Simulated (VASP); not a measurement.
# Al: single point with LDA

The system is Al.

```xyz
1
Lattice="-1.5956 1.5956 1.5956 1.5956 -1.5956 1.5956 1.5956 1.5956 -1.5956" Properties=species:S:1:pos:R:3 pbc="T T T"
Al    0.0000    0.0000    0.0000
```

This isn't the form of Al at room conditions, which is fcc.

```yaml
Program: VASP 6.6.1
Task: single point
Functional: LDA
Potentials_or_basis: VASP PAW LDA potentials, release 64 (Al)
Cutoff: 500 eV
k_mesh: 14 × 14 × 14
Occupations: gaussian, width 0.1 eV
Spin: no spin polarisation
Dipole_correction: no
Further_INCAR_settings: ALGO = Normal; EDIFF = 1e-06; NBANDS = 8
```

```
Pressure               : 0.1 GPa
Band gap on the k mesh : zero (an odd number of electrons rules out a gap without spin polarisation)
```

Levels at points of the mesh, in eV from the Fermi level:
```csv
k point,band 1,band 2,band 3,band 4,band 5
"(0.00, 0.00, 0.00)",-11.23,13.26,13.26,13.26,14.62
"(0.50, 0.00, 0.00)",-4.36,-3.92,8.12,8.28,10.00
"(0.50, 0.50, 0.50)",1.84,1.84,1.84,3.00,3.00
```

It took 5.9 s on 1 thread of Intel Xeon 8481C (shared host), peak memory 0.12 GiB.
